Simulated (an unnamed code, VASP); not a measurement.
## Two plane-wave programs on MnS

```
Mn S
1.0
     0.00000    2.46876    2.46876
     2.46876    0.00000    2.46876
     2.46876    2.46876    0.00000
Mn S
1 1
Cartesian
  0.0000 0.0000 0.0000
  2.4688 2.4688 2.4688
```

Alike in both runs: functional PBEsol; k mesh 14 × 14 × 14; occupations gaussian, width 0.1 eV; collinear spin.

The unnamed code relaxed the structure, and its values are those at the end. VASP's run is a single point on that final structure, the one shown.

|  | VASP | unnamed code |
| --- | --- | --- |
| version | VASP 6.6.1 | unnamed code |
| potentials or method | VASP PAW PBE potentials, release 64 (Mn_pv, S) | scalar-relativistic, plane waves, PAW |
| plane-wave cutoff (eV) | 520 | 420 |
| valence electrons in the cell | 19 | 21 |

|  | VASP | unnamed code | unnamed code less VASP |
| --- | --- | --- | --- |
| gap on the k mesh at the Fermi level (eV) | none | none | - |
| pressure (GPa) | 0.3 | 0.0 | -0.26 |
| net moment per atom (μB) | 2.05 | 2.05 | -0.002 |
| size of the moment on the site where the two differ most (μB) | 3.79 | 3.67 | -0.118 |

VASP's potentials were made for PBE, not for PBEsol. Site moments also hang on the region over which each program counts them. A gap of «none» marks a metal or a gap that the smearing closes. With one functional, cell and mesh, what is left measures potentials, basis and numerics. VASP's potentials hold 19 valence electrons a cell and the unnamed code's 21, so a difference there can come from the potentials and not from the codes.

Cost of the runs:

- unnamed code: 19 s of wall time on 1 thread of an Intel Xeon at 2.7 GHz, started by `dft run input.yaml --threads 1 --pin off --max-ram 2560MiB --backend cpu --events-out ev --progress --plain --runs-dir out`.

Each run was timed once on a host shared with other jobs, which can slow it. The unnamed code's time covers its whole relaxation, of 2 steps. The unnamed code was a development build.
